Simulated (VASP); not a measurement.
# LaTeBr in VASP: relaxation of the atoms with PBE+D3(BJ)

Aim: the relaxation of the atoms of LaTeBr with PBE+D3(BJ).

Everything below comes from runs of VASP 6.6.1. Logs are shortened: lines on timing, memory, paths and dates and some standing lists are left out, and cuts for length are marked.

## Step 1: The cell of the first run

The cell holds a slab with vacuum, 3 atoms: a = 4.240 Å, b = 4.240 Å, c = 32.000 Å, α = 90.00°, β = 90.00°, γ = 120.00°.

## Step 2: Relaxation of the atoms, PBE+D3(BJ) (biaxial strain -0.020)

Contents of INCAR:

```
PREC = Accurate ; ENCUT = 450
EDIFF = 1E-7 ; ISMEAR = 0
SIGMA = 0.02 ; LREAL = F
LASPH = T ; NELM = 200
ALGO = Normal ; ISIF = 2
LWAVE = F ; LCHARG = F
LDIPOL = T ; IDIPOL = 3
DIPOL = 0.5 0.5 0.500 ; GGA = PE
IVDW = 12 ; IBRION = 2
NSW = 60 ; EDIFFG = -0.01
GGA_COMPAT = F ; NELMIN = 4
LMAXMIX = 6 ; NELMDL = -8
```

Contents of KPOINTS:

```
regular mesh
0
Gamma
  9 9 1
```

Contents of POSCAR:

```
LaTeBr
1.0
    4.2402249340      0.0000000000      0.0000000000
   -2.1201124670      3.6721425106      0.0000000000
    0.0000000000      0.0000000000     32.0000000000
La Te Br
1 1 1
Direct
    0.0000000000      0.0000000000      0.5011543538
    0.3333333333      0.6666666667      0.5588053131
    0.3333333333      0.6666666667      0.4400403331
```

Potentials or basis: VASP PAW PBE potentials, release 64 (La, Te, Br).

Started as:

```sh
cat potpaw_PBE.64/La/POTCAR potpaw_PBE.64/Te/POTCAR potpaw_PBE.64/Br/POTCAR > POTCAR
mpirun -np 1 vasp_std > vasp.out
```

OUTCAR:

```text
PREC = Accurate
   ENCUT = 450
   EDIFF = 1E-7
   ISMEAR = 0
   LREAL = F
   LASPH = T
   NELM = 200
   ISIF = 2
   GGA = PE
   IVDW = 12
   IBRION = 2
   NSW = 60
   EDIFFG = -0.01
   NELMIN = 4
   NELMDL = -8
 IVDW          = 12

 ion  position               nearest neighbor table
   1  0.000  0.000  0.501-   2 3.07   2 3.07   2 3.07   3 3.13   3 3.13   3 3.13
   2  0.333  0.667  0.559-   1 3.07   1 3.07   1 3.07
   3  0.333  0.667  0.440-   1 3.13   1 3.13   1 3.13

  LATTYP: Found a hexagonal cell.
 ALAT       =     4.2402249340
 C/A-ratio  =     7.5467694516

  Lattice vectors:

 A1 = (   4.2402249340,   0.0000000000,   0.0000000000)
 A2 = (  -2.1201124670,   3.6721425106,   0.0000000000)
 A3 = (   0.0000000000,   0.0000000000,  32.0000000000)

Analysis of symmetry for initial positions (statically):
=====================================================================
 Subroutine PRICEL returns:
 Original cell was already a primitive cell.

 Routine SETGRP: Setting up the symmetry group for a
 hexagonal supercell.

 Subroutine GETGRP returns: Found  6 space group operations
 (whereof  6 operations were pure point group operations)
 out of a pool of 24 trial point group operations.

The static configuration has the point symmetry C_3v.

Analysis of symmetry for dynamics (positions and initial velocities):
=====================================================================
 Subroutine PRICEL returns:
 Original cell was already a primitive cell.

 Routine SETGRP: Setting up the symmetry group for a
 hexagonal supercell.

 Subroutine GETGRP returns: Found  6 space group operations
 (whereof  6 operations were pure point group operations)
 out of a pool of 24 trial point group operations.

The dynamic configuration has the point symmetry C_3v.

 Subroutine INISYM returns: Found  6 space group operations
 (whereof  6 operations are pure point group operations),
 and found     1 'primitive' translations

----------------------------------------------------------------------------------------

                                     Primitive cell

  volume of cell :     498.2627

  direct lattice vectors                    reciprocal lattice vectors
     4.240224934  0.000000000  0.000000000     0.235836545  0.136160293  0.000000000
    -2.120112467  3.672142511  0.000000000     0.000000000  0.272320586  0.000000000
     0.000000000  0.000000000 32.000000000     0.000000000  0.000000000  0.031250000

  length of vectors
     4.240224934  4.240224934 32.000000000     0.272320586  0.272320586  0.031250000

  position of ions in fractional coordinates (direct lattice)
     0.000000000  0.000000000  0.501154354
     0.333333333  0.666666667  0.558805313
     0.333333333  0.666666667  0.440040333

  ion indices of the primitive-cell ions
   primitive index   ion index
                 1           1
                 2           2
                 3           3

----------------------------------------------------------------------------------------

 KPOINTS: regular mesh

Automatic generation of k-mesh.
 Grid dimensions read from file:
 generate k-points for:    9    9    1

 Generating k-lattice:

  Cartesian coordinates                     Fractional coordinates (reciprocal lattice)
     0.026204061  0.015128921  0.000000000     0.111111111 -0.000000000  0.000000000
     0.000000000  0.030257843  0.000000000     0.000000000  0.111111111  0.000000000
     0.000000000  0.000000000  0.031250000     0.000000000  0.000000000  1.000000000

  Length of vectors
     0.030257843  0.030257843  0.031250000

  Shift w.r.t. Gamma in fractional coordinates (k-lattice)
     0.000000000  0.000000000  0.000000000

 Subroutine IBZKPT returns following result:
 ===========================================

 Found     12 irreducible k-points:

 Following reciprocal coordinates:
            Coordinates               Weight
  0.000000  0.000000  0.000000      1.000000
  0.111111 -0.000000  0.000000      6.000000
  0.222222  0.000000  0.000000      6.000000
  0.333333 -0.000000  0.000000      6.000000
  0.444444  0.000000  0.000000      6.000000
  0.111111  0.111111  0.000000      6.000000
  0.222222  0.111111  0.000000     12.000000
  0.333333  0.111111  0.000000     12.000000
  0.444444  0.111111  0.000000      6.000000
  0.222222  0.222222  0.000000      6.000000
  0.333333  0.222222  0.000000     12.000000
  0.333333  0.333333  0.000000      2.000000
   k-points           NKPTS =     12   k-points in BZ     NKDIM =     12   number of bands    NBANDS=     16
   number of dos      NEDOS =    301   number of ions     NIONS =      3
   total plane-waves  NPLWV = 201600
   dimension x,y,z NGX =    30 NGY =   30 NGZ =  224
   dimension x,y,z NGXF=    60 NGYF=   60 NGZF=  448
   ions per type =               1   1   1
   NGX,Y,Z   is equivalent  to a cutoff of  11.76, 11.76, 11.64 a.u.
   NGXF,Y,Z  is equivalent  to a cutoff of  23.52, 23.52, 23.27 a.u.
 SYSTEM =  unknown system
   PREC   = accura    normal or accurate (medium, high low for compatibility)
   ISTART =      0    job   : 0-new  1-cont  2-samecut
   ICHARG =      2    charge: 1-file 2-atom 10-const
   ISPIN  =      1    spin polarized calculation?
   LNONCOLLINEAR =      F non collinear calculations
   LSORBIT =      F    spin-orbit coupling
   LASPH  =      T    aspherical Exc in radial PAW
   ENCUT  =  450.0 eV  33.07 Ry    5.75 a.u.   7.33  7.33 55.35*2*pi/ulx,y,z
   NELM   =    200;   NELMIN=  4; NELMDL= -8     # of ELM steps
   EDIFF  = 0.1E-06   stopping-criterion for ELM
   LREAL  =      F    real-space projection
   EDIFFG = -.1E-01   stopping-criterion for IOM
   NSW    =     60    number of steps for IOM
   IBRION =      2    ionic relax: 0-MD 1-quasi-New 2-CG
   NFREE  =      1    steps in history (QN), initial steepest desc. (CG)
   ISIF   =      2    stress and relaxation
   ISYM   =      2    0-nonsym 1-usesym 2-fastsym
   POTIM  = 0.5000    time-step for ionic-motion
   TEBEG  =    0.0;   TEEND  =   0.0 temperature during run
   PSTRESS=    0.0 pullay stress
   NELECT =      24.0000    total number of electrons
   NUPDOWN=      -1.0000    fix difference up-down
   EMIN   =  10.00;   EMAX   =-10.00  energy-range for DOS
   EFERMI =   0.00;   METHOD = LEGACY
   ISMEAR =     0;   SIGMA  =   0.02  broadening in eV -4-tet -1-fermi 0-gaus
   EFERMI_NEDOS =   21; number of points for ismear=-14 and -15
   IALGO  =     38    algorithm
   IMIX   =      4    mixing-type and parameters
     AMIX     =   0.40;   BMIX     =  1.00
     AMIX_MAG =   1.60;   BMIX_MAG =  1.00
  volume/ion in A,a.u.               =     166.09      1120.81
  Fermi-wavevector in a.u.,A,eV,Ry     =   0.595652  1.125619  4.827361  0.354801
  Thomas-Fermi vector in A             =   1.645698
   LORBIT       =      0    0 simple, 1 ext, 2 COOP (PROOUT), +10 PAW based schemes
   GGA     = PE    functional components
   LHFCALC =     F    Hartree Fock is set to
   AEXX    =    0.0000 exact exchange contribution
   IVDW    =    12    specifies the selected vdW correction
   LEPSILON=     F    determine dielectric tensor
   LRPA    =     F    only Hartree local field effects (RPA)
 conjugate gradient relaxation of ions
 non-spin polarized calculation
 Gauss-broadening in eV      SIGMA  =   0.02
  energy-cutoff  :      450.00
  volume of cell :      498.26
 maximum number of plane-waves:     10893
 NGX is ok and might be reduce to    30
   NGX = 15   NGY = 15   NGZ =111

 dipolmoment           0.000000      0.000000     -0.000022 electrons x Angstroem

--------------------------------------- Ionic step        1  -------------------------------------------

 number of electron      24.0000001 magnetization

 Free energy of the ion-electron system (eV)
  ---------------------------------------------------
  ext. energy  EPLUGINS =         0.00000000
  ---------------------------------------------------
  free energy    TOTEN  =       -14.25180765 eV

  energy without entropy =      -14.25180765  energy(sigma->0) =      -14.25180765

------------------------ aborting loop because EDIFF is reached ----------------------------------------

 Edisp (eV)   -0.69287

 E8    (eV) :    -0.3530

  FORCE on cell =-STRESS in cart. coord.  units (eV):
  Direction    XX          YY          ZZ          XY          YZ          ZX
  --------------------------------------------------------------------------------------
  -------------------------------------------------------------------------------------
  Total       1.17658     1.17658     0.75785     0.00000     0.00000     0.00000
  in kB       3.78333     3.78333     2.43689     0.00000     0.00000     0.00000
  external pressure =        3.33 kB  Pullay stress =        0.00 kB
[... 145 lines left out ...]
  energy  without entropy=      -14.9508590146  energy(sigma->0) =      -14.95085901

--------------------------------------- Ionic step        5  -------------------------------------------

 number of electron      24.0000003 magnetization

 dipolmoment           0.000000      0.000000      0.057975 electrons x Angstroem

 Free energy of the ion-electron system (eV)
  ---------------------------------------------------
  ext. energy  EPLUGINS =         0.00000000
  ---------------------------------------------------
  free energy    TOTEN  =       -14.26215004 eV

  energy without entropy =      -14.26215004  energy(sigma->0) =      -14.26215004

 E-fermi :  -3.7571     XC(G=0):  -2.1637

 val. band max:       -3.8433831623   @ k =   0.0000   0.0000   0.0000
 cond. band min:      -2.1697139968   @ k =   0.2222   0.2222   0.0000
 fundamental gap:      1.6736691655
 Fermi energy:        -3.7571132023

 k-point     1 :       0.0000    0.0000    0.0000
  band No.  band energies     occupation
      1     -35.8823      2.00000
      2     -19.9841      2.00000
      3     -19.4740      2.00000
      4     -19.4740      2.00000
      5     -18.2117      2.00000
      6     -12.9499      2.00000
[... 8 lines left out ...]
     15      -1.0999      0.00000
     16      -1.0999      0.00000
[... 194 lines left out ...]
      2     -20.0483      2.00000
      3     -19.7451      2.00000
      4     -19.5799      2.00000
      5     -18.1526      2.00000
      6     -12.5438      2.00000
[... 8 lines left out ...]
     15      -1.1166      0.00000
     16      -1.0887      0.00000

------------------------ aborting loop because EDIFF is reached ----------------------------------------

 vacuum level on the upper side and lower side of the slab       (xc-potential included)         0.324        -0.338

 Edisp (eV)   -0.68903

 E8    (eV) :    -0.3511

  FORCE on cell =-STRESS in cart. coord.  units (eV):
  Direction    XX          YY          ZZ          XY          YZ          ZX
  --------------------------------------------------------------------------------------
  -------------------------------------------------------------------------------------
  Total       0.83985     0.83985    -0.02526     0.00000     0.00000     0.00000
  in kB       2.70057     2.70057    -0.08123     0.00000     0.00000     0.00000
  external pressure =        1.77 kB  Pullay stress =        0.00 kB
[... 18 lines left out ...]
  FREE ENERGIE OF THE ION-ELECTRON SYSTEM (eV)
  ---------------------------------------------------
  free  energy   TOTEN  =       -14.9511795924 eV

  energy  without entropy=      -14.9511795924  energy(sigma->0) =      -14.95117959

 reached required accuracy - stopping structural energy minimisation

 vacuum level on the upper side and lower side of the slab         2.440         1.766
```

It took 8.6 min on 1 thread of AMD EPYC 7R13 (Zen 3), shared host; peak memory 0.56 GiB.

Results:

```yaml
Free_energy: -14.9512 eV
Energy_gained_by_relaxing: 2.2 meV/atom
Ionic_steps: 5
Largest_force_after_relaxing: 0.004 eV/Å
Band_gap_on_the_k_mesh: 1.67 eV (least direct gap 1.77 eV)
Dispersion_energy_per_atom: -0.230 eV
```

Forces in eV/Å, atoms in the order of the input:
```
La   0.000  0.000  0.004
Te   0.000  0.000 -0.004
Br   0.000  0.000  0.000
```

The path:
```csv
step,energy change (eV),largest force (eV/Å),pressure (GPa)
1,0.0000,0.2871,0.33
2,-0.0043,0.1271,0.27
3,-0.0052,0.1124,0.22
4,-0.0062,0.0555,0.20
5,-0.0065,0.0042,0.18
```

Final structure:
```
La Te Br
1.0
     4.24022    0.00000    0.00000
    -2.12011    3.67214    0.00000
     0.00000    0.00000   32.00000
La Te Br
1 1 1
Direct
  0.00000 0.00000 0.50097
  0.33333 0.66667 0.55980
  0.33333 0.66667 0.43923
```

Levels at points of the mesh, in eV from the valence-band top:
```tsv
k point	band 9	band 10	band 11	band 12	band 13	band 14	band 15	band 16
(0.00, 0.00, 0.00)	-2.45	-0.81	0.00	0.00	2.12	2.66	2.74	2.74
```

Caveat: the cell differs from its parent crystal (biaxial strain -0.020); spin-orbit coupling is left out, which moves the levels of the heavy elements.
